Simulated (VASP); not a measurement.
# GaSb (F-43m) in VASP: single point with r2SCAN

Aim: the single point of GaSb with r2SCAN.

All numbers are computed with VASP 6.6.1; they aren't measurements. Logs are shortened: lines on timing, memory, paths and dates and some standing lists are left out, and cuts for length are marked.

**1. The cell of the first run**

Symmetry: F-43m, No. 216, cubic system. The conventional cell has a = 6.111 Å, b = 6.111 Å, c = 6.111 Å, α = 90.00°, β = 90.00°, γ = 90.00°. Within 3.5 Å of Ga (site symmetry -43m) lie 4 Sb at 2.65 Å. Sb (site symmetry -43m) has 4 Ga at 2.65 Å within 3.5 Å.

**2. Single point, r2SCAN**

Input file POSCAR:

```
GaSb
1.0
    0.0000000000      3.0556142838      3.0556142838
    3.0556142838      0.0000000000      3.0556142838
    3.0556142838      3.0556142838      0.0000000000
Ga Sb
1 1
Direct
    0.0000000000      0.0000000000      0.0000000000
    0.2500000000      0.2500000000      0.2500000000
```

Input file INCAR.step1:

```
SYSTEM = GaSb
PREC = Accurate ; ENCUT = 550
ISMEAR = 0 ; SIGMA = 0.1
LREAL = .FALSE. ; LASPH = .TRUE.
NELM = 120 ; NBANDS = 16
GGA = PE ; ALGO = Normal
EDIFF = 1E-5 ; LWAVE = .TRUE.
LCHARG = .FALSE. ; GGA_COMPAT = .FALSE.
```

Input file INCAR.step2:

```
SYSTEM = GaSb
PREC = Accurate ; ENCUT = 550
EDIFF = 1E-6 ; ISMEAR = 0
SIGMA = 0.1 ; LREAL = .FALSE.
LASPH = .TRUE. ; NELM = 120
ALGO = Normal ; ISIF = 2
LWAVE = .FALSE. ; LCHARG = .FALSE.
METAGGA = R2SCAN ; LMIXTAU = .TRUE.
NBANDS = 16 ; ISTART = 1
GGA_COMPAT = .FALSE.
```

Input file KPOINTS:

```
Automatic mesh
0
G
  12 12 12
  0 0 0
```

Potentials or basis: VASP PAW PBE potentials, release 64 (Ga_d, Sb).

Run with:

```sh
cat potpaw_PBE.64/Ga_d/POTCAR potpaw_PBE.64/Sb/POTCAR > POTCAR
cp INCAR.step1 INCAR
mpirun -np 1 vasp_std > vasp.out
cp INCAR.step2 INCAR
mpirun -np 1 vasp_std > vasp.out
```

OUTCAR:

```text
SYSTEM = GaSb
   PREC = Accurate
   ENCUT = 550
   EDIFF = 1E-6
   ISMEAR = 0
   LREAL = .FALSE.
   LASPH = .TRUE.
   NELM = 120
   ISIF = 2
   METAGGA = R2SCAN
   ISTART = 1

 ion  position               nearest neighbor table
   1  0.000  0.000  0.000-   2 2.65   2 2.65   2 2.65   2 2.65
   2  0.250  0.250  0.250-   1 2.65   1 2.65   1 2.65   1 2.65

  LATTYP: Found a face centered cubic cell.
 ALAT       =     6.1112285676

  Lattice vectors:

 A1 = (   0.0000000000,   3.0556142838,   3.0556142838)
 A2 = (   3.0556142838,   0.0000000000,   3.0556142838)
 A3 = (   3.0556142838,   3.0556142838,   0.0000000000)

Analysis of symmetry for initial positions (statically):
=====================================================================
 Subroutine PRICEL returns:
 Original cell was already a primitive cell.

 Routine SETGRP: Setting up the symmetry group for a
 face centered cubic supercell.

 Subroutine GETGRP returns: Found 24 space group operations
 (whereof 24 operations were pure point group operations)
 out of a pool of 48 trial point group operations.

The static configuration has the point symmetry T_d .

Analysis of symmetry for dynamics (positions and initial velocities):
=====================================================================
 Subroutine PRICEL returns:
 Original cell was already a primitive cell.

 Routine SETGRP: Setting up the symmetry group for a
 face centered cubic supercell.

 Subroutine GETGRP returns: Found 24 space group operations
 (whereof 24 operations were pure point group operations)
 out of a pool of 48 trial point group operations.

The dynamic configuration has the point symmetry T_d .

 Subroutine INISYM returns: Found 24 space group operations
 (whereof 24 operations are pure point group operations),
 and found     1 'primitive' translations

----------------------------------------------------------------------------------------

                                     Primitive cell

  volume of cell :      57.0592

  direct lattice vectors                    reciprocal lattice vectors
     0.000000000  3.055614284  3.055614284    -0.163633219  0.163633219  0.163633219
     3.055614284  0.000000000  3.055614284     0.163633219 -0.163633219  0.163633219
     3.055614284  3.055614284  0.000000000     0.163633219  0.163633219 -0.163633219

  length of vectors
     4.321291162  4.321291162  4.321291162     0.283421048  0.283421048  0.283421048

  position of ions in fractional coordinates (direct lattice)
     0.000000000  0.000000000  0.000000000
     0.250000000  0.250000000  0.250000000

  ion indices of the primitive-cell ions
   primitive index   ion index
                 1           1
                 2           2

----------------------------------------------------------------------------------------

 KPOINTS: Automatic mesh

Automatic generation of k-mesh.
 Grid dimensions read from file:
 generate k-points for:   12   12   12

 Generating k-lattice:

  Cartesian coordinates                     Fractional coordinates (reciprocal lattice)
    -0.013636102  0.013636102  0.013636102     0.083333333  0.000000000  0.000000000
     0.013636102 -0.013636102  0.013636102     0.000000000  0.083333333  0.000000000
     0.013636102  0.013636102 -0.013636102     0.000000000  0.000000000  0.083333333

  Length of vectors
     0.023618421  0.023618421  0.023618421

  Shift w.r.t. Gamma in fractional coordinates (k-lattice)
     0.000000000  0.000000000  0.000000000

 Subroutine IBZKPT returns following result:
 ===========================================

 Found     72 irreducible k-points:

 Following reciprocal coordinates:
            Coordinates               Weight
  0.000000  0.000000  0.000000      1.000000
  0.083333  0.000000  0.000000      8.000000
  0.166667  0.000000  0.000000      8.000000
  0.250000  0.000000  0.000000      8.000000
  0.333333  0.000000  0.000000      8.000000
  0.416667  0.000000  0.000000      8.000000
[... 16 lines left out ...]
  0.500000  0.166667  0.000000     24.000000
 -0.416667  0.166667  0.000000     24.000000
 [... further k-points ...]
   k-points           NKPTS =     72   k-points in BZ     NKDIM =     72   number of bands    NBANDS=     16
   number of dos      NEDOS =    301   number of ions     NIONS =      2
   total plane-waves  NPLWV =  46656
   dimension x,y,z NGX =    36 NGY =   36 NGZ =   36
   dimension x,y,z NGXF=    72 NGYF=   72 NGZF=   72
   ions per type =               1   1
   NGX,Y,Z   is equivalent  to a cutoff of  13.85, 13.85, 13.85 a.u.
   NGXF,Y,Z  is equivalent  to a cutoff of  27.70, 27.70, 27.70 a.u.
 SYSTEM =  GaSb
   PREC   = accura    normal or accurate (medium, high low for compatibility)
   ISTART =      1    job   : 0-new  1-cont  2-samecut
   ICHARG =      0    charge: 1-file 2-atom 10-const
   ISPIN  =      1    spin polarized calculation?
   LNONCOLLINEAR =      F non collinear calculations
   LSORBIT =      F    spin-orbit coupling
   LASPH  =      T    aspherical Exc in radial PAW
   ENCUT  =  550.0 eV  40.42 Ry    6.36 a.u.   8.26  8.26  8.26*2*pi/ulx,y,z
   NELM   =    120;   NELMIN=  2; NELMDL=  0     # of ELM steps
   EDIFF  = 0.1E-05   stopping-criterion for ELM
   LREAL  =      F    real-space projection
   EDIFFG = 0.1E-04   stopping-criterion for IOM
   NSW    =      0    number of steps for IOM
   IBRION =     -1    ionic relax: 0-MD 1-quasi-New 2-CG
   NFREE  =      0    steps in history (QN), initial steepest desc. (CG)
   ISIF   =      2    stress and relaxation
   ISYM   =      2    0-nonsym 1-usesym 2-fastsym
   POTIM  = 0.5000    time-step for ionic-motion
   TEBEG  =    0.0;   TEEND  =   0.0 temperature during run
   PSTRESS=    0.0 pullay stress
   NELECT =      18.0000    total number of electrons
   NUPDOWN=      -1.0000    fix difference up-down
   EMIN   =  10.00;   EMAX   =-10.00  energy-range for DOS
   EFERMI =   0.00;   METHOD = LEGACY
   ISMEAR =     0;   SIGMA  =   0.10  broadening in eV -4-tet -1-fermi 0-gaus
   EFERMI_NEDOS =   21; number of points for ismear=-14 and -15
   IALGO  =     38    algorithm
   IMIX   =      4    mixing-type and parameters
     AMIX     =   0.40;   BMIX     =  1.00
     AMIX_MAG =   1.60;   BMIX_MAG =  1.00
  volume/ion in A,a.u.               =      28.53       192.53
  Fermi-wavevector in a.u.,A,eV,Ry     =   1.114441  2.105988 16.898151  1.241979
  Thomas-Fermi vector in A             =   2.251036
   LORBIT       =      0    0 simple, 1 ext, 2 COOP (PROOUT), +10 PAW based schemes
   METAGGA = R2SCAN    functional components
   LHFCALC =     F    Hartree Fock is set to
   AEXX    =    0.0000 exact exchange contribution
   IVDW    =     0    specifies the selected vdW correction
   LEPSILON=     F    determine dielectric tensor
   LRPA    =     F    only Hartree local field effects (RPA)
 non-spin polarized calculation
 Gauss-broadening in eV      SIGMA  =   0.10
  energy-cutoff  :      550.00
  volume of cell :       57.06
 maximum number of plane-waves:      1700
 NGX is ok and might be reduce to    36

 number of electron      18.0000006 magnetization

 Free energy of the ion-electron system (eV)
  ---------------------------------------------------
  ext. energy  EPLUGINS =         0.00000000
  ---------------------------------------------------
  free energy    TOTEN  =       -37.60479680 eV

  energy without entropy =      -37.60479640  energy(sigma->0) =      -37.60479660

 E-fermi :   4.9667     XC(G=0):  -9.7375

 val. band max:        4.7187222960   @ k =   0.0000   0.0000   0.0000
 cond. band min:       5.1932442716   @ k =   0.0000   0.0000   0.0000
 fundamental gap:      0.4745219756
 Fermi energy:         4.9667418121

 k-point     1 :       0.0000    0.0000    0.0000
  band No.  band energies     occupation
      1     -10.7828      2.00000
      2     -10.7828      2.00000
      3     -10.7828      2.00000
      4     -10.7254      2.00000
      5     -10.7254      2.00000
      6      -7.2376      2.00000
[... 8 lines left out ...]
     15      13.7444      0.00000
     16      13.7444      0.00000

 k-point     2 :       0.0833    0.0000    0.0000
  band No.  band energies     occupation
      1     -10.7850      2.00000
      2     -10.7819      2.00000
      3     -10.7819      2.00000
      4     -10.7255      2.00000
      5     -10.7255      2.00000
      6      -7.1617      2.00000
[... 8 lines left out ...]
     15      13.2492      0.00000
     16      13.2492      0.00000

 k-point     3 :       0.1667    0.0000    0.0000
  band No.  band energies     occupation
      1     -10.7907      2.00000
      2     -10.7795      2.00000
      3     -10.7795      2.00000
      4     -10.7257      2.00000
      5     -10.7257      2.00000
      6      -6.9385      2.00000
[... 8 lines left out ...]
     15      12.7665      0.00000
     16      12.7665      0.00000

 k-point     4 :       0.2500    0.0000    0.0000
  band No.  band energies     occupation
      1     -10.7983      2.00000
      2     -10.7763      2.00000
      3     -10.7763      2.00000
      4     -10.7258      2.00000
      5     -10.7258      2.00000
      6      -6.5843      2.00000
[... 8 lines left out ...]
     15      12.7505      0.00000
     16      12.7505      0.00000

 k-point     5 :       0.3333    0.0000    0.0000
  band No.  band energies     occupation
      1     -10.8059      2.00000
      2     -10.7734      2.00000
      3     -10.7734      2.00000
      4     -10.7257      2.00000
      5     -10.7257      2.00000
      6      -6.1399      2.00000
[... 8 lines left out ...]
     15      13.3064      0.00000
     16      13.3064      0.00000

 k-point     6 :       0.4167    0.0000    0.0000
  band No.  band energies     occupation
      1     -10.8113      2.00000
      2     -10.7715      2.00000
      3     -10.7715      2.00000
      4     -10.7253      2.00000
      5     -10.7253      2.00000
      6      -5.7078      2.00000
[... 8 lines left out ...]
     15      14.3086      0.00000
     16      14.3086      0.00000

 k-point     7 :       0.5000    0.0000    0.0000
  band No.  band energies     occupation
      1     -10.8132      2.00000
      2     -10.7708      2.00000
      3     -10.7708      2.00000
      4     -10.7252      2.00000
      5     -10.7252      2.00000
      6      -5.5075      2.00000
[... 8 lines left out ...]
     15      15.2328      0.00000
     16      15.2328      0.00000

 k-point     8 :       0.0833    0.0833    0.0000
  band No.  band energies     occupation
      1     -10.7867      2.00000
      2     -10.7811      2.00000
      3     -10.7811      2.00000
      4     -10.7261      2.00000
      5     -10.7251      2.00000
      6      -7.1363      2.00000
[... 8 lines left out ...]
     15      12.5846      0.00000
     16      13.8388      0.00000

 k-point     9 :       0.1667    0.0833    0.0000
  band No.  band energies     occupation
      1     -10.7915      2.00000
      2     -10.7791      2.00000
      3     -10.7787      2.00000
      4     -10.7268      2.00000
      5     -10.7249      2.00000
      6      -6.9617      2.00000
[... 8 lines left out ...]
     15      12.3649      0.00000
     16      13.5496      0.00000
[... 172 lines left out ...]
 k-point    19 :       0.1667    0.1667    0.0000
  band No.  band energies     occupation
      1     -10.7966      2.00000
      2     -10.7762      2.00000
      3     -10.7762      2.00000
      4     -10.7281      2.00000
      5     -10.7243      2.00000
      6      -6.8364      2.00000
[... 8 lines left out ...]
     15      12.8512      0.00000
     16      14.1220      0.00000

 k-point    20 :       0.2500    0.1667    0.0000
  band No.  band energies     occupation
      1     -10.8029      2.00000
      2     -10.7733      2.00000
      3     -10.7729      2.00000
      4     -10.7293      2.00000
      5     -10.7238      2.00000
      6      -6.5703      2.00000
[... 8 lines left out ...]
     15      13.6541      0.00000
     16      14.1231      0.00000

 k-point    21 :       0.3333    0.1667    0.0000
  band No.  band energies     occupation
      1     -10.8090      2.00000
      2     -10.7709      2.00000
      3     -10.7698      2.00000
      4     -10.7298      2.00000
      5     -10.7236      2.00000
      6      -6.1858      2.00000
[... 8 lines left out ...]
     15      13.9967      0.00000
     16      14.4030      0.00000

 k-point    22 :       0.4167    0.1667    0.0000
  band No.  band energies     occupation
      1     -10.8140      2.00000
      2     -10.7691      2.00000
      3     -10.7676      2.00000
      4     -10.7295      2.00000
      5     -10.7238      2.00000
      6      -5.7381      2.00000
[... 8 lines left out ...]
     15      14.5408      0.00000
     16      15.1679      0.00000

 k-point    23 :       0.5000    0.1667    0.0000
  band No.  band energies     occupation
      1     -10.8167      2.00000
      2     -10.7682      2.00000
      3     -10.7667      2.00000
      4     -10.7285      2.00000
      5     -10.7244      2.00000
      6      -5.3641      2.00000
[... 8 lines left out ...]
     15      15.1677      0.00000
     16      15.2614      0.00000

 k-point    24 :      -0.4167    0.1667    0.0000
  band No.  band energies     occupation
      1     -10.8165      2.00000
      2     -10.7681      2.00000
      3     -10.7673      2.00000
      4     -10.7272      2.00000
      5     -10.7255      2.00000
      6      -5.3021      2.00000
[... 8 lines left out ...]
     15      13.9258      0.00000
     16      14.4908      0.00000

 [... further k-points ...]

------------------------ aborting loop because EDIFF is reached ----------------------------------------

  FORCE on cell =-STRESS in cart. coord.  units (eV):
  Direction    XX          YY          ZZ          XY          YZ          ZX
  --------------------------------------------------------------------------------------
  -------------------------------------------------------------------------------------
  Total        0.2325052      0.2325052      0.2325052     -0.0000000      0.0000000      0.0000000
  in kB        6.5285651      6.5285651      6.5285651     -0.0000000      0.0000000      0.0000000
  external PRESSURE =       6.5285651 kB  Pullay stress =       0.0000000 kB

 VOLUME and BASIS-vectors are now :
 -----------------------------------------------------------------------------
  energy-cutoff  :      550.00
  volume of cell :       57.06
      direct lattice vectors                 reciprocal lattice vectors
     0.000000000  3.055614284  3.055614284    -0.163633219  0.163633219  0.163633219
     3.055614284  0.000000000  3.055614284     0.163633219 -0.163633219  0.163633219
     3.055614284  3.055614284  0.000000000     0.163633219  0.163633219 -0.163633219

 POSITION                                       TOTAL-FORCE (eV/Angst)
 -----------------------------------------------------------------------------------
      0.00000      0.00000      0.00000        -0.000000     -0.000000     -0.000000
      1.52781      1.52781      1.52781         0.000000      0.000000      0.000000
 -----------------------------------------------------------------------------------
    total drift:                                0.000000      0.000000      0.000000

  FREE ENERGIE OF THE ION-ELECTRON SYSTEM (eV)
  ---------------------------------------------------
  free  energy   TOTEN  =       -37.6047968049 eV

  energy  without entropy=      -37.6047964026  energy(sigma->0) =      -37.60479660
```

Wall time 3.9 min (1 thread of Intel Xeon 8481C, shared host); peak memory 0.26 GiB.

Results:

```
Free energy            : -37.6048 eV
Pressure               : 0.7 GPa
Band gap on the k mesh : 0.47 eV
```

Levels at points of the mesh, in eV from the valence-band top:
| k point | band 5 | band 6 | band 7 | band 8 | band 9 | band 10 | band 11 | band 12 | band 13 | band 14 |
| --- | --- | --- | --- | --- | --- | --- | --- | --- | --- | --- |
| (0.00, 0.00, 0.00) | -15.44 | -11.96 | 0.00 | 0.00 | 0.00 | 0.47 | 2.98 | 2.98 | 2.98 | 6.36 |
| (0.50, 0.00, 0.00) | -15.44 | -10.23 | -6.60 | -1.22 | -1.22 | 0.69 | 4.01 | 4.01 | 6.92 | 10.00 |
| (0.50, 0.50, 0.00) | -15.44 | -9.33 | -7.06 | -2.71 | -2.71 | 1.12 | 1.47 | 9.29 | 9.29 | 10.82 |

Caveat: semilocal functionals underestimate gaps, and a narrow one can read as zero; the PAW data sets were made with another functional, which shifts forces and pressure a little; spin-orbit coupling is left out, which moves the levels of the heavy elements. A k mesh can miss the band edges.
